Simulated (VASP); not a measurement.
# Ga2SnO2 (P-3m1) in VASP: notebook

The runs below take Ga2SnO2 through single point, relaxation of cell and atoms, with PBE.

Program: VASP 6.6.1. These are calculated values, not measurements. Logs are shortened: lines on timing, memory, paths and dates and some standing lists are left out, and cuts for length are marked.

### 1 The cell of the first run

Symmetry: P-3m1, No. 164, trigonal system. The conventional cell has a = 3.103 Å, b = 3.103 Å, c = 9.668 Å, α = 90.00°, β = 90.00°, γ = 120.00°. Ga (site symmetry 3m) has 3 O at 2.00 Å within 2.7 Å. Within 4.1 Å of Sn (site symmetry -3m) lie 6 Sn at 3.10 Å and 6 O at 3.24 Å and 6 Ga at 4.01 Å. O (site symmetry 3m) has 3 Ga at 2.00 Å within 2.7 Å.

### 2 Single point, PBE

File INCAR:

```
SYSTEM = Ga2SnO2
PREC     = Accurate       ! precision mode
ENCUT    = 520            ! plane-wave cutoff, eV
EDIFF    = 1E-6           ! SCF threshold, eV
ISMEAR   = 0              ! smearing method
SIGMA    = 0.15           ! smearing width, eV
LREAL    = .FALSE.        ! projectors in reciprocal space
LASPH    = .TRUE.         ! aspherical terms in the spheres
NELM     = 60             ! most SCF steps
ALGO     = Normal         ! electronic algorithm
ISIF     = 2              ! what is computed and relaxed
LWAVE    = .FALSE.        ! write WAVECAR
LCHARG   = .FALSE.        ! write CHGCAR
GGA      = PE             ! functional
NBANDS   = 34             ! bands
```

File KPOINTS:

```
Automatic mesh
0
G
  4 4 2
  0 0 0
```

File POSCAR:

```
Ga2SnO2
1.0
    3.1031961540      0.0000000000      0.0000000000
   -1.5515980770      2.6874467023      0.0000000000
    0.0000000000      0.0000000000      9.6683638471
Ga Sn O
2 1 2
Direct
    0.6666666667      0.3333333333      0.3716013782
    0.3333333333      0.6666666667      0.6283986218
    0.0000000000      0.0000000000      0.0000000000
    0.3333333333      0.6666666667      0.2786516262
    0.6666666667      0.3333333333      0.7213483738
```

Potentials or basis: VASP PAW PBE potentials, release 64 (Ga_d, Sn_d, O).

Command:

```console
cat potpaw_PBE.64/Ga_d/POTCAR potpaw_PBE.64/Sn_d/POTCAR potpaw_PBE.64/O/POTCAR > POTCAR
mpirun -np 1 vasp_std > vasp.out
```

OUTCAR:

```text
SYSTEM = Ga2SnO2
   PREC = Accurate
   ENCUT = 520
   EDIFF = 1E-6
   ISMEAR = 0
   LREAL = .FALSE.
   LASPH = .TRUE.
   NELM = 60
   ISIF = 2
   GGA = PE

 ion  position               nearest neighbor table
   1  0.667  0.333  0.372-   4 2.00   4 2.00   4 2.00
   2  0.333  0.667  0.628-   5 2.00   5 2.00   5 2.00
   3  0.000  0.000  0.000-
   4  0.333  0.667  0.279-   1 2.00   1 2.00   1 2.00
   5  0.667  0.333  0.721-   2 2.00   2 2.00   2 2.00

  LATTYP: Found a hexagonal cell.
 ALAT       =     3.1031961540
 C/A-ratio  =     3.1156147943

  Lattice vectors:

 A1 = (   3.1031961540,   0.0000000000,   0.0000000000)
 A2 = (  -1.5515980770,   2.6874467023,   0.0000000000)
 A3 = (   0.0000000000,   0.0000000000,   9.6683638471)

Analysis of symmetry for initial positions (statically):
=====================================================================
 Subroutine PRICEL returns:
 Original cell was already a primitive cell.

 Routine SETGRP: Setting up the symmetry group for a
 hexagonal supercell.

 Subroutine GETGRP returns: Found 12 space group operations
 (whereof 12 operations were pure point group operations)
 out of a pool of 24 trial point group operations.

The static configuration has the point symmetry D_3d.

Analysis of symmetry for dynamics (positions and initial velocities):
=====================================================================
 Subroutine PRICEL returns:
 Original cell was already a primitive cell.

 Routine SETGRP: Setting up the symmetry group for a
 hexagonal supercell.

 Subroutine GETGRP returns: Found 12 space group operations
 (whereof 12 operations were pure point group operations)
 out of a pool of 24 trial point group operations.

The dynamic configuration has the point symmetry D_3d.

 Subroutine INISYM returns: Found 12 space group operations
 (whereof 12 operations are pure point group operations),
 and found     1 'primitive' translations

----------------------------------------------------------------------------------------

                                     Primitive cell

  volume of cell :      80.6310

  direct lattice vectors                    reciprocal lattice vectors
     3.103196154  0.000000000  0.000000000     0.322248401  0.186050201  0.000000000
    -1.551598077  2.687446702  0.000000000     0.000000000  0.372100403  0.000000000
     0.000000000  0.000000000  9.668363847     0.000000000  0.000000000  0.103430117

  length of vectors
     3.103196154  3.103196154  9.668363847     0.372100403  0.372100403  0.103430117

  position of ions in fractional coordinates (direct lattice)
     0.666666667  0.333333333  0.371601378
     0.333333333  0.666666667  0.628398622
     0.000000000  0.000000000  0.000000000
     0.333333333  0.666666667  0.278651626
     0.666666667  0.333333333  0.721348374

  ion indices of the primitive-cell ions
   primitive index   ion index
                 1           1
                 2           2
                 3           3
                 4           4
                 5           5

----------------------------------------------------------------------------------------

 KPOINTS: Automatic mesh

Automatic generation of k-mesh.
 Grid dimensions read from file:
 generate k-points for:    4    4    2

 Generating k-lattice:

  Cartesian coordinates                     Fractional coordinates (reciprocal lattice)
     0.080562100  0.046512550  0.000000000     0.250000000  0.000000000  0.000000000
     0.000000000  0.093025101  0.000000000     0.000000000  0.250000000  0.000000000
     0.000000000  0.000000000  0.051715058     0.000000000  0.000000000  0.500000000

  Length of vectors
     0.093025101  0.093025101  0.051715058

  Shift w.r.t. Gamma in fractional coordinates (k-lattice)
     0.000000000  0.000000000  0.000000000

 Subroutine IBZKPT returns following result:
 ===========================================

 Found      8 irreducible k-points:

 Following reciprocal coordinates:
            Coordinates               Weight
  0.000000  0.000000  0.000000      1.000000
  0.250000  0.000000  0.000000      6.000000
  0.500000  0.000000  0.000000      3.000000
  0.250000  0.250000  0.000000      6.000000
  0.000000  0.000000  0.500000      1.000000
  0.250000  0.000000  0.500000      6.000000
  0.500000  0.000000  0.500000      3.000000
  0.250000  0.250000  0.500000      6.000000
   k-points           NKPTS =      8   k-points in BZ     NKDIM =      8   number of bands    NBANDS=     34
   number of dos      NEDOS =    301   number of ions     NIONS =      5
   total plane-waves  NPLWV =  41472
   dimension x,y,z NGX =    24 NGY =   24 NGZ =   72
   dimension x,y,z NGXF=    48 NGYF=   48 NGZF=  144
   ions per type =               2   1   2
   NGX,Y,Z   is equivalent  to a cutoff of  12.86, 12.86, 12.38 a.u.
   NGXF,Y,Z  is equivalent  to a cutoff of  25.71, 25.71, 24.76 a.u.
 SYSTEM =  Ga2SnO2
   PREC   = accura    normal or accurate (medium, high low for compatibility)
   ISTART =      0    job   : 0-new  1-cont  2-samecut
   ICHARG =      2    charge: 1-file 2-atom 10-const
   ISPIN  =      1    spin polarized calculation?
   LNONCOLLINEAR =      F non collinear calculations
   LSORBIT =      F    spin-orbit coupling
   LASPH  =      T    aspherical Exc in radial PAW
   ENCUT  =  520.0 eV  38.22 Ry    6.18 a.u.   5.77  5.77 17.98*2*pi/ulx,y,z
   NELM   =     60;   NELMIN=  2; NELMDL= -5     # of ELM steps
   EDIFF  = 0.1E-05   stopping-criterion for ELM
   LREAL  =      F    real-space projection
   EDIFFG = 0.1E-04   stopping-criterion for IOM
   NSW    =      0    number of steps for IOM
   IBRION =     -1    ionic relax: 0-MD 1-quasi-New 2-CG
   NFREE  =      0    steps in history (QN), initial steepest desc. (CG)
   ISIF   =      2    stress and relaxation
   ISYM   =      2    0-nonsym 1-usesym 2-fastsym
   POTIM  = 0.5000    time-step for ionic-motion
   TEBEG  =    0.0;   TEEND  =   0.0 temperature during run
   PSTRESS=    0.0 pullay stress
   NELECT =      52.0000    total number of electrons
   NUPDOWN=      -1.0000    fix difference up-down
   EMIN   =  10.00;   EMAX   =-10.00  energy-range for DOS
   EFERMI =   0.00;   METHOD = LEGACY
   ISMEAR =     0;   SIGMA  =   0.15  broadening in eV -4-tet -1-fermi 0-gaus
   EFERMI_NEDOS =   21; number of points for ismear=-14 and -15
   IALGO  =     38    algorithm
   IMIX   =      4    mixing-type and parameters
     AMIX     =   0.40;   BMIX     =  1.00
     AMIX_MAG =   1.60;   BMIX_MAG =  1.00
  volume/ion in A,a.u.               =      16.13       108.82
  Fermi-wavevector in a.u.,A,eV,Ry     =   1.414410  2.672847 27.219204  2.000555
  Thomas-Fermi vector in A             =   2.535955
   LORBIT       =      0    0 simple, 1 ext, 2 COOP (PROOUT), +10 PAW based schemes
   GGA     = PE    functional components
   LHFCALC =     F    Hartree Fock is set to
   AEXX    =    0.0000 exact exchange contribution
   IVDW    =     0    specifies the selected vdW correction
   LEPSILON=     F    determine dielectric tensor
   LRPA    =     F    only Hartree local field effects (RPA)
 non-spin polarized calculation
 Gauss-broadening in eV      SIGMA  =   0.15
  energy-cutoff  :      520.00
  volume of cell :       80.63
 maximum number of plane-waves:      2180
 NGX is ok and might be reduce to    24

 number of electron      51.9999991 magnetization

 Free energy of the ion-electron system (eV)
  ---------------------------------------------------
  ext. energy  EPLUGINS =         0.00000000
  ---------------------------------------------------
  free energy    TOTEN  =       -23.68146260 eV

  energy without entropy =      -23.67050591  energy(sigma->0) =      -23.67598426

 E-fermi :   6.1616     XC(G=0): -10.6825

 val. band max:        6.0486835145   @ k =   0.2500   0.0000   0.0000
 cond. band min:       6.4732550261   @ k =   0.2500   0.2500   0.0000
 fundamental gap:      0.4245715116
 Fermi energy:         6.1615834935

 k-point     1 :       0.0000    0.0000    0.0000
  band No.  band energies     occupation
      1     -15.9475      2.00000
      2     -15.8621      2.00000
      3     -15.8621      2.00000
      4     -15.7119      2.00000
      5     -15.7119      2.00000
      6     -13.6522      2.00000
[... 26 lines left out ...]
     33      15.5696      0.00000
     34      15.7965      0.00000

 k-point     2 :       0.2500    0.0000    0.0000
  band No.  band energies     occupation
      1     -15.9394      2.00000
      2     -15.8054      2.00000
      3     -15.7884      2.00000
      4     -15.7297      2.00000
      5     -15.7186      2.00000
      6     -13.3657      2.00000
[... 26 lines left out ...]
     33      14.1980      0.00000
     34      14.5319      0.00000

 k-point     3 :       0.5000    0.0000    0.0000
  band No.  band energies     occupation
      1     -15.9918      2.00000
      2     -15.8626      2.00000
      3     -15.7463      2.00000
      4     -15.6925      2.00000
      5     -15.5723      2.00000
      6     -13.0841      2.00000
[... 26 lines left out ...]
     33      12.6042      0.00000
     34      13.4772      0.00000

 k-point     4 :       0.2500    0.2500    0.0000
  band No.  band energies     occupation
      1     -15.8375      2.00000
      2     -15.8326      2.00000
      3     -15.7949      2.00000
      4     -15.7753      2.00000
      5     -15.6315      2.00000
      6     -13.0872      2.00000
[... 26 lines left out ...]
     33      12.8221      0.00000
     34      14.0062      0.00000

 k-point     5 :       0.0000    0.0000    0.5000
  band No.  band energies     occupation
      1     -15.9475      2.00000
      2     -15.8621      2.00000
      3     -15.8621      2.00000
      4     -15.7119      2.00000
      5     -15.7119      2.00000
      6     -13.6496      2.00000
[... 26 lines left out ...]
     33      15.9543      0.00000
     34      16.1091      0.00000

 k-point     6 :       0.2500    0.0000    0.5000
  band No.  band energies     occupation
      1     -15.9394      2.00000
      2     -15.8054      2.00000
      3     -15.7884      2.00000
      4     -15.7297      2.00000
      5     -15.7186      2.00000
      6     -13.3625      2.00000
[... 26 lines left out ...]
     33      13.6713      0.00000
     34      14.1921      0.00000

 k-point     7 :       0.5000    0.0000    0.5000
  band No.  band energies     occupation
      1     -15.9918      2.00000
      2     -15.8626      2.00000
      3     -15.7464      2.00000
      4     -15.6925      2.00000
      5     -15.5722      2.00000
      6     -13.0799      2.00000
[... 26 lines left out ...]
     33      13.4428      0.00000
     34      13.4752      0.00000

 k-point     8 :       0.2500    0.2500    0.5000
  band No.  band energies     occupation
      1     -15.8375      2.00000
      2     -15.8326      2.00000
      3     -15.7949      2.00000
      4     -15.7753      2.00000
      5     -15.6315      2.00000
      6     -13.0850      2.00000
[... 26 lines left out ...]
     33      12.7275      0.00000
     34      13.8237      0.00000

------------------------ aborting loop because EDIFF is reached ----------------------------------------

  FORCE on cell =-STRESS in cart. coord.  units (eV):
  Direction    XX          YY          ZZ          XY          YZ          ZX
  --------------------------------------------------------------------------------------
  -------------------------------------------------------------------------------------
  Total        0.2504308      0.2504308     -0.1077604      0.0000000      0.0000000      0.0000000
  in kB        4.9761819      4.9761819     -2.1412526      0.0000000      0.0000000      0.0000000
  external PRESSURE =       2.6037037 kB  Pullay stress =       0.0000000 kB

 VOLUME and BASIS-vectors are now :
 -----------------------------------------------------------------------------
  energy-cutoff  :      520.00
  volume of cell :       80.63
      direct lattice vectors                 reciprocal lattice vectors
     3.103196154  0.000000000  0.000000000     0.322248401  0.186050201  0.000000000
    -1.551598077  2.687446702  0.000000000     0.000000000  0.372100403  0.000000000
     0.000000000  0.000000000  9.668363847     0.000000000  0.000000000  0.103430117

 POSITION                                       TOTAL-FORCE (eV/Angst)
 -----------------------------------------------------------------------------------
      1.55160      0.89582      3.59278        -0.000000      0.000000      0.101117
     -0.00000      1.79163      6.07559        -0.000000     -0.000000     -0.101117
      0.00000      0.00000      0.00000        -0.000000      0.000000      0.000000
     -0.00000      1.79163      2.69411        -0.000000      0.000000     -0.085342
      1.55160      0.89582      6.97426         0.000000     -0.000000      0.085342
 -----------------------------------------------------------------------------------
    total drift:                                0.000000     -0.000000      0.000000

  FREE ENERGIE OF THE ION-ELECTRON SYSTEM (eV)
  ---------------------------------------------------
  free  energy   TOTEN  =       -23.6814626012 eV

  energy  without entropy=      -23.6705059105  energy(sigma->0) =      -23.67598426
```

It took 38 s on 1 thread of Intel Xeon 8259CL, shared host; peak memory 0.19 GiB.

What came out:

```
Free energy            : -23.6815 eV
Pressure               : 0.3 GPa
Largest force          : 0.101 eV/Å
Band gap on the k mesh : zero (bands 26 and 27 overlap by 0.97 eV)
```

Forces in eV/Å, atoms in the order of the input:
```
Ga   0.000  0.000  0.101
Ga   0.000  0.000 -0.101
Sn   0.000  0.000  0.000
O    0.000  0.000 -0.085
O    0.000  0.000  0.085
```

Stress tensor (GPa, compression positive):
```
 0.50  0.00  0.00
 0.00  0.50  0.00
 0.00  0.00 -0.21
```

Levels at points of the mesh, in eV from the Fermi level:
| k point | band 22 | band 23 | band 24 | band 25 | band 26 | band 27 | band 28 | band 29 | band 30 | band 31 |
| --- | --- | --- | --- | --- | --- | --- | --- | --- | --- | --- |
| (0.00, 0.00, 0.00) | -3.31 | -3.29 | -3.29 | -2.29 | -2.22 | 1.33 | 2.55 | 7.11 | 9.16 | 9.16 |
| (0.50, 0.00, 0.00) | -4.24 | -4.16 | -4.15 | -3.70 | -1.22 | -0.52 | 2.23 | 2.90 | 4.26 | 4.84 |
| (0.00, 0.00, 0.50) | -3.32 | -3.32 | -3.29 | -3.29 | -0.21 | -0.12 | 3.27 | 6.38 | 9.01 | 9.01 |
| (0.50, 0.00, 0.50) | -4.86 | -4.24 | -4.15 | -3.55 | -0.98 | -0.48 | 1.74 | 3.49 | 3.83 | 4.85 |

Caveat: the k points lie up to 0.58 Å⁻¹ apart, too coarse for converged energies and pressures of a metal; spin-orbit coupling is left out, which moves the levels of the heavy elements.

(Continued in part 2 of 2.)

The gap in the log of VASP goes by the Fermi energy; the results here count the filled bands.